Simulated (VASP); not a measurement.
# ScAlN2 (R-3m) in VASP: further runs

ScAlN2 is run at these levels: r2SCAN; tasks: single point.

Program: VASP 6.6.1. These are calculated values, not measurements. Logs are shortened: lines on timing, memory, paths and dates and some standing lists are left out, and cuts for length are marked.

**1. The cell of the first run**

Symmetry: R-3m, No. 166, trigonal system. Conventional cell: a = 3.037 Å, b = 3.037 Å, c = 14.746 Å, α = 90.00°, β = 90.00°, γ = 120.00°. Within 2.9 Å of Sc (site symmetry -3m) lie 6 N at 2.20 Å. Al (site symmetry -3m) has 6 N at 2.09 Å within 2.8 Å. N (site symmetry 3m) has 3 Al at 2.09 Å and 3 Sc at 2.20 Å and 3 N at 2.86 Å within 2.9 Å.

**2. Single point, r2SCAN**

POSCAR

```
ScAlN2
1.0
    1.5184655394      0.8766864879      4.9153867990
   -1.5184655394      0.8766864879      4.9153867990
    0.0000000000     -1.7533729759      4.9153867990
Sc Al N
1 1 2
Direct
    1.0000000000      0.0000000000      0.0000000000
    0.5000000000      0.5000000000      0.5000000000
    0.2433103314      0.2433103314      0.2433103314
    0.7566896686      0.7566896686      0.7566896686
```

INCAR.step1

```
PREC     = Accurate       # precision mode
ENCUT    = 1460           # plane-wave cutoff, eV
ISMEAR   = 0              # smearing method
SIGMA    = 0.01           # smearing width, eV
LREAL    = False          # projectors in reciprocal space
LASPH    = True           # aspherical terms in the spheres
NELM     = 120            # most SCF steps
NBANDS   = 20             # bands
GGA      = PE             # functional
ALGO     = Normal         # electronic algorithm
EDIFF    = 1E-5           # SCF threshold, eV
LWAVE    = True           # write WAVECAR
LCHARG   = False          # write CHGCAR
GGA_COMPAT= False
```

INCAR.step2

```
PREC     = Accurate       # precision mode
ENCUT    = 1460           # plane-wave cutoff, eV
EDIFF    = 1E-6           # SCF threshold, eV
ISMEAR   = 0              # smearing method
SIGMA    = 0.01           # smearing width, eV
LREAL    = False          # projectors in reciprocal space
LASPH    = True           # aspherical terms in the spheres
NELM     = 120            # most SCF steps
ALGO     = Normal         # electronic algorithm
ISIF     = 2              # what is computed and relaxed
LWAVE    = False          # write WAVECAR
LCHARG   = True           # write CHGCAR
METAGGA  = R2SCAN         # meta-GGA
LMIXTAU  = True         
LELF     = True           # ELF
LVHAR    = True         
NBANDS   = 20             # bands
ISTART   = 1            
GGA_COMPAT= False
```

KPOINTS

```
regular mesh
0
Gamma
  8 8 8
```

Potentials or basis: VASP PAW PBE potentials, release 64 (Sc_sv, Al, N_h).

Command:

```bash
$ cat potpaw_PBE.64/Sc_sv/POTCAR potpaw_PBE.64/Al/POTCAR potpaw_PBE.64/N_h/POTCAR > POTCAR
$ cp INCAR.step1 INCAR
$ mpirun -np 1 vasp_std > vasp.out
$ cp INCAR.step2 INCAR
$ mpirun -np 1 vasp_std > vasp.out
```

OUTCAR:

```text
PREC = Accurate
   ENCUT = 1460
   EDIFF = 1E-6
   ISMEAR = 0
   LREAL = False
   LASPH = True
   NELM = 120
   ISIF = 2
   METAGGA = R2SCAN
   ISTART = 1

 ion  position               nearest neighbor table
   1  0.000  0.000  0.000-   4 2.20   4 2.20   3 2.20   3 2.20   4 2.20   3 2.20   2 3.02   2 3.02
                             2 3.02   2 3.02   2 3.02   2 3.02
   2  0.500  0.500  0.500-   3 2.09   3 2.09   4 2.09   4 2.09   3 2.09   4 2.09   1 3.02   1 3.02
                             1 3.02   1 3.02   1 3.02   1 3.02
   3  0.243  0.243  0.243-   2 2.09   2 2.09   2 2.09   1 2.20   1 2.20   1 2.20
   4  0.757  0.757  0.757-   2 2.09   2 2.09   2 2.09   1 2.20   1 2.20   1 2.20

  LATTYP: Found a trigonal (rhomboedric) cell.
 ALAT       =     5.2187492923
 COS(alpha) =     0.8306804879

  Lattice vectors:

 A1 = (   1.5184655394,   0.8766864879,   4.9153867990)
 A2 = (  -1.5184655394,   0.8766864879,   4.9153867990)
 A3 = (   0.0000000000,  -1.7533729759,   4.9153867990)

Analysis of symmetry for initial positions (statically):
=====================================================================
 Subroutine PRICEL returns:
 Original cell was already a primitive cell.

 Routine SETGRP: Setting up the symmetry group for a
 trigonal (rhombohedral) supercell.

 Subroutine GETGRP returns: Found 12 space group operations
 (whereof 12 operations were pure point group operations)
 out of a pool of 12 trial point group operations.

The static configuration has the point symmetry D_3d.

Analysis of symmetry for dynamics (positions and initial velocities):
=====================================================================
 Subroutine PRICEL returns:
 Original cell was already a primitive cell.

 Routine SETGRP: Setting up the symmetry group for a
 trigonal (rhombohedral) supercell.

 Subroutine GETGRP returns: Found 12 space group operations
 (whereof 12 operations were pure point group operations)
 out of a pool of 12 trial point group operations.

The dynamic configuration has the point symmetry D_3d.

 Subroutine INISYM returns: Found 12 space group operations
 (whereof 12 operations are pure point group operations),
 and found     1 'primitive' translations

----------------------------------------------------------------------------------------

                                     Primitive cell

  volume of cell :      39.2607

  direct lattice vectors                    reciprocal lattice vectors
     1.518465539  0.876686488  4.915386799     0.329279781  0.190109770  0.067814263
    -1.518465539  0.876686488  4.915386799    -0.329279781  0.190109770  0.067814263
     0.000000000 -1.753372976  4.915386799     0.000000000 -0.380219540  0.067814263

  length of vectors
     5.218749292  5.218749292  5.218749292     0.386219721  0.386219721  0.386219721

  position of ions in fractional coordinates (direct lattice)
     0.000000000  0.000000000  0.000000000
     0.500000000  0.500000000  0.500000000
     0.243310331  0.243310331  0.243310331
     0.756689669  0.756689669  0.756689669

  ion indices of the primitive-cell ions
   primitive index   ion index
                 1           1
                 2           2
                 3           3
                 4           4

----------------------------------------------------------------------------------------

 KPOINTS: regular mesh

Automatic generation of k-mesh.
 Grid dimensions read from file:
 generate k-points for:    8    8    8

 Generating k-lattice:

  Cartesian coordinates                     Fractional coordinates (reciprocal lattice)
     0.041159973  0.023763721  0.008476783     0.125000000 -0.000000000 -0.000000000
    -0.041159973  0.023763721  0.008476783    -0.000000000  0.125000000 -0.000000000
     0.000000000 -0.047527443  0.008476783    -0.000000000 -0.000000000  0.125000000

  Length of vectors
     0.048277465  0.048277465  0.048277465

  Shift w.r.t. Gamma in fractional coordinates (k-lattice)
     0.000000000  0.000000000  0.000000000

 Subroutine IBZKPT returns following result:
 ===========================================

 Found     65 irreducible k-points:

 Following reciprocal coordinates:
            Coordinates               Weight
  0.000000  0.000000  0.000000      1.000000
  0.125000  0.000000  0.000000      6.000000
  0.250000  0.000000  0.000000      6.000000
  0.375000  0.000000  0.000000      6.000000
  0.500000  0.000000  0.000000      3.000000
  0.125000  0.125000  0.000000      6.000000
[... 16 lines left out ...]
  0.250000  0.125000  0.125000      6.000000
  0.375000  0.125000  0.125000      6.000000
 [... further k-points ...]
   k-points           NKPTS =     65   k-points in BZ     NKDIM =     65   number of bands    NBANDS=     20
   number of dos      NEDOS =    301   number of ions     NIONS =      4
   total plane-waves  NPLWV = 343000
   dimension x,y,z NGX =    70 NGY =   70 NGZ =   70
   dimension x,y,z NGXF=   140 NGYF=  140 NGZF=  140
   ions per type =               1   1   2
   NGX,Y,Z   is equivalent  to a cutoff of  22.30, 22.30, 22.30 a.u.
   NGXF,Y,Z  is equivalent  to a cutoff of  44.60, 44.60, 44.60 a.u.
 SYSTEM =  unknown system
   PREC   = accura    normal or accurate (medium, high low for compatibility)
   ISTART =      1    job   : 0-new  1-cont  2-samecut
   ICHARG =      0    charge: 1-file 2-atom 10-const
   ISPIN  =      1    spin polarized calculation?
   LNONCOLLINEAR =      F non collinear calculations
   LSORBIT =      F    spin-orbit coupling
   LASPH  =      T    aspherical Exc in radial PAW
   ENCUT  = 1460.0 eV 107.31 Ry   10.36 a.u.  16.26 16.26 16.26*2*pi/ulx,y,z
   NELM   =    120;   NELMIN=  2; NELMDL=  0     # of ELM steps
   EDIFF  = 0.1E-05   stopping-criterion for ELM
   LREAL  =      F    real-space projection
[... 7 lines left out ...]
   TEBEG  =    0.0;   TEEND  =   0.0 temperature during run
   PSTRESS=    0.0 pullay stress
   NELECT =      24.0000    total number of electrons
   NUPDOWN=      -1.0000    fix difference up-down
   EMIN   =  10.00;   EMAX   =-10.00  energy-range for DOS
   EFERMI =   0.00;   METHOD = LEGACY
   ISMEAR =     0;   SIGMA  =   0.01  broadening in eV -4-tet -1-fermi 0-gaus
   EFERMI_NEDOS =   21; number of points for ismear=-14 and -15
   IALGO  =     38    algorithm
   IMIX   =      4    mixing-type and parameters
     AMIX     =   0.40;   BMIX     =  1.00
     AMIX_MAG =   1.60;   BMIX_MAG =  1.00
  volume/ion in A,a.u.               =       9.82        66.24
  Fermi-wavevector in a.u.,A,eV,Ry     =   1.389395  2.625577 26.264951  1.930419
  Thomas-Fermi vector in A             =   2.513430
   LORBIT       =      0    0 simple, 1 ext, 2 COOP (PROOUT), +10 PAW based schemes
   METAGGA = R2SCAN    functional components
   LHFCALC =     F    Hartree Fock is set to
   AEXX    =    0.0000 exact exchange contribution
   IVDW    =     0    specifies the selected vdW correction
   LEPSILON=     F    determine dielectric tensor
   LRPA    =     F    only Hartree local field effects (RPA)
 non-spin polarized calculation
 Gauss-broadening in eV      SIGMA  =   0.01
  energy-cutoff  :     1460.00
  volume of cell :       39.26
 maximum number of plane-waves:      5016
 NGX is ok and might be reduce to    70
   NGX = 33   NGY = 33   NGZ = 33

 number of electron      24.0000000 magnetization

 Free energy of the ion-electron system (eV)
  ---------------------------------------------------
  ext. energy  EPLUGINS =         0.00000000
  ---------------------------------------------------
  free energy    TOTEN  =       -43.37742450 eV

  energy without entropy =      -43.37742450  energy(sigma->0) =      -43.37742450

 E-fermi :   7.9764     XC(G=0): -12.7770

 val. band max:        7.8882346559   @ k =   0.0000   0.0000   0.0000
 cond. band min:       9.0654275275   @ k =   0.5000   0.5000   0.0000
 fundamental gap:      1.1771928716
 Fermi energy:         7.9764363193

 k-point     1 :       0.0000    0.0000    0.0000
  band No.  band energies     occupation
      1     -42.3820      2.00000
      2     -20.2582      2.00000
      3     -19.7673      2.00000
      4     -19.7673      2.00000
      5      -8.8626      2.00000
      6      -5.9564      2.00000
[... 12 lines left out ...]
     19      14.3672      0.00000
     20      20.1148      0.00000

 k-point     2 :       0.1250    0.0000    0.0000
  band No.  band energies     occupation
      1     -42.3662      2.00000
      2     -20.2272      2.00000
      3     -19.8858      2.00000
      4     -19.7905      2.00000
      5      -8.5948      2.00000
      6      -5.9725      2.00000
[... 12 lines left out ...]
     19      15.7433      0.00000
     20      19.2594      0.00000

 k-point     3 :       0.2500    0.0000    0.0000
  band No.  band energies     occupation
      1     -42.3279      2.00000
      2     -20.1722      2.00000
      3     -20.1402      2.00000
      4     -19.8462      2.00000
      5      -7.9044      2.00000
      6      -5.9729      2.00000
[... 12 lines left out ...]
     19      17.2395      0.00000
     20      18.9907      0.00000

 k-point     4 :       0.3750    0.0000    0.0000
  band No.  band energies     occupation
      1     -42.2893      2.00000
      2     -20.4257      2.00000
      3     -20.0715      2.00000
      4     -19.9011      2.00000
      5      -7.1530      2.00000
      6      -5.8696      2.00000
[... 12 lines left out ...]
     19      18.1384      0.00000
     20      18.8278      0.00000

 k-point     5 :       0.5000    0.0000    0.0000
  band No.  band energies     occupation
      1     -42.2732      2.00000
      2     -20.5309      2.00000
      3     -20.0390      2.00000
      4     -19.9237      2.00000
      5      -6.8484      2.00000
      6      -5.7454      2.00000
[... 12 lines left out ...]
     19      18.1452      0.00000
     20      18.8978      0.00000
[... 353 lines left out ...]
      6      -6.2502      2.00000
[... 12 lines left out ...]
     19      15.9556      0.00000
     20      19.9113      0.00000

 k-point    22 :       0.1250    0.1250    0.1250
  band No.  band energies     occupation
      1     -42.3820      2.00000
      2     -20.2608      2.00000
      3     -19.7673      2.00000
      4     -19.7673      2.00000
      5      -8.7841      2.00000
      6      -6.0926      2.00000
[... 12 lines left out ...]
     19      14.5062      0.00000
     20      20.2907      0.00000

 k-point    23 :       0.2500    0.1250    0.1250
  band No.  band energies     occupation
      1     -42.3662      2.00000
      2     -20.2309      2.00000
      3     -19.8857      2.00000
      4     -19.7905      2.00000
      5      -8.4831      2.00000
      6      -6.1460      2.00000
[... 12 lines left out ...]
     19      15.9056      0.00000
     20      19.5738      0.00000

 k-point    24 :       0.3750    0.1250    0.1250
  band No.  band energies     occupation
      1     -42.3279      2.00000
      2     -20.1724      2.00000
      3     -20.1431      2.00000
      4     -19.8462      2.00000
      5      -7.8327      2.00000
      6      -6.0438      2.00000
[... 12 lines left out ...]
     19      17.6843      0.00000
     20      19.1601      0.00000

 [... further k-points ...]
[... 5 lines left out ...]
  --------------------------------------------------------------------------------------
  -------------------------------------------------------------------------------------
  Total        0.1740049      0.1740049      0.2288617      0.0000000     -0.0000000      0.0000000
  in kB        7.1009079      7.1009079      9.3395418      0.0000000     -0.0000000      0.0000000
  external PRESSURE =       7.8471192 kB  Pullay stress =       0.0000000 kB

 VOLUME and BASIS-vectors are now :
 -----------------------------------------------------------------------------
  energy-cutoff  :     1460.00
  volume of cell :       39.26
      direct lattice vectors                 reciprocal lattice vectors
     1.518465539  0.876686488  4.915386799     0.329279781  0.190109770  0.067814263
    -1.518465539  0.876686488  4.915386799    -0.329279781  0.190109770  0.067814263
     0.000000000 -1.753372976  4.915386799     0.000000000 -0.380219540  0.067814263

 POSITION                                       TOTAL-FORCE (eV/Angst)
 -----------------------------------------------------------------------------------
      0.00000      0.00000      0.00000        -0.000000      0.000000      0.000000
      0.00000     -0.00000      7.37308         0.000000      0.000000      0.000000
      0.00000     -0.00000      3.58789        -0.000000      0.000000     -0.119227
      0.00000     -0.00000     11.15827        -0.000000     -0.000000      0.119227
 -----------------------------------------------------------------------------------
    total drift:                               -0.000000     -0.000000      0.000000

  FREE ENERGIE OF THE ION-ELECTRON SYSTEM (eV)
  ---------------------------------------------------
  free  energy   TOTEN  =       -43.3774244994 eV

  energy  without entropy=      -43.3774244994  energy(sigma->0) =      -43.37742450
```

It took 37 min on 1 thread of Intel Xeon 6975P-C (Granite Rapids), shared host; peak memory 0.97 GiB.

What came out:

```
Free energy            : -43.3774 eV
Pressure               : 0.8 GPa
Largest force          : 0.119 eV/Å
Band gap on the k mesh : 1.18 eV (least direct gap 3.08 eV)
```

Forces on the atoms (eV/Å):
```
Sc   0.000  0.000  0.000
Al   0.000  0.000  0.000
N    0.000  0.000 -0.119
N    0.000  0.000  0.119
```

Caveat: the PAW data sets were made with another functional, which shifts forces and pressure a little. A k mesh can miss the band edges.

**3. Single point, r2SCAN (10.11 Å³/atom)**

This run uses another cell than the first one, of 10.11 Å³/atom.

POSCAR

```
ScAlN2
1.0
    1.5335008295      0.8853671167      4.9640571603
   -1.5335008295      0.8853671167      4.9640571603
    0.0000000000     -1.7707342334      4.9640571603
Sc Al N
1 1 2
Direct
    1.0000000000      0.0000000000      0.0000000000
    0.5000000000      0.5000000000      0.5000000000
    0.2433103314      0.2433103314      0.2433103314
    0.7566896686      0.7566896686      0.7566896686
```

INCAR.step1

```
PREC     = Accurate       # precision mode
ENCUT    = 1460           # plane-wave cutoff, eV
ISMEAR   = 0              # smearing method
SIGMA    = 0.01           # smearing width, eV
LREAL    = F              # projectors in reciprocal space
LASPH    = T              # aspherical terms in the spheres
NELM     = 120            # most SCF steps
NBANDS   = 20             # bands
GGA      = PE             # functional
ALGO     = Normal         # electronic algorithm
EDIFF    = 1E-5           # SCF threshold, eV
LWAVE    = T              # write WAVECAR
LCHARG   = F              # write CHGCAR
GGA_COMPAT= F
```

INCAR.step2

```
PREC     = Accurate       # precision mode
ENCUT    = 1460           # plane-wave cutoff, eV
EDIFF    = 1E-6           # SCF threshold, eV
ISMEAR   = 0              # smearing method
SIGMA    = 0.01           # smearing width, eV
LREAL    = F              # projectors in reciprocal space
LASPH    = T              # aspherical terms in the spheres
NELM     = 120            # most SCF steps
ALGO     = Normal         # electronic algorithm
ISIF     = 2              # what is computed and relaxed
LWAVE    = F              # write WAVECAR
LCHARG   = F              # write CHGCAR
METAGGA  = R2SCAN         # meta-GGA
LMIXTAU  = T            
NBANDS   = 20             # bands
ISTART   = 1            
GGA_COMPAT= F
```

KPOINTS is that of step 2.

Potentials or basis: VASP PAW PBE potentials, release 64 (Sc_sv, Al, N_h).

Command:

```bash
$ cat potpaw_PBE.64/Sc_sv/POTCAR potpaw_PBE.64/Al/POTCAR potpaw_PBE.64/N_h/POTCAR > POTCAR
$ cp INCAR.step1 INCAR
$ mpirun -np 1 vasp_std > vasp.out
$ cp INCAR.step2 INCAR
$ mpirun -np 1 vasp_std > vasp.out
```

Wall time 33 min (1 thread of Intel Xeon Platinum 8488C (Sapphire Rapids), shared host); peak memory 0.98 GiB.

It converged, with:

| Property | Result |
| --- | --- |
| Free energy | -43.3589 eV |
| Pressure | -6.0 GPa |
| Largest force | 0.056 eV/Å |
| Band gap on the k mesh | 1.22 eV (least direct gap 3.09 eV) |

Forces in eV/Å, atoms in the order of the input:
```
Sc   0.000  0.000  0.000
Al   0.000  0.000  0.000
N    0.000  0.000 -0.056
N    0.000  0.000  0.056
```

Stress tensor (GPa, compression positive):
```
-6.01  0.00  0.00
 0.00 -6.01  0.00
 0.00  0.00 -5.84
```

Levels at points of the mesh, in eV from the valence-band top:
```
           k point  band 8  band 9  band 10  band 11  band 12  band 13  band 14  band 15  band 16  band 17
(0.00, 0.00, 0.00)   -2.31   -2.31    -0.33    -0.33     0.00     3.42     3.60     3.60     5.47     5.80
(0.50, 0.00, 0.00)   -5.72   -3.95    -3.15    -1.82    -1.10     2.49     5.61     5.79     6.09     6.84
(0.50, 0.50, 0.00)   -5.18   -2.27    -2.25    -2.23    -1.87     1.22     5.31     5.61     6.80     7.15
(0.50, 0.50, 0.50)   -3.13   -1.91    -1.91    -0.93    -0.93     3.38     3.76     3.76     5.75     5.75
```

Caveat: the cell stands under tension; the PAW data sets were made with another functional, which shifts forces and pressure a little.
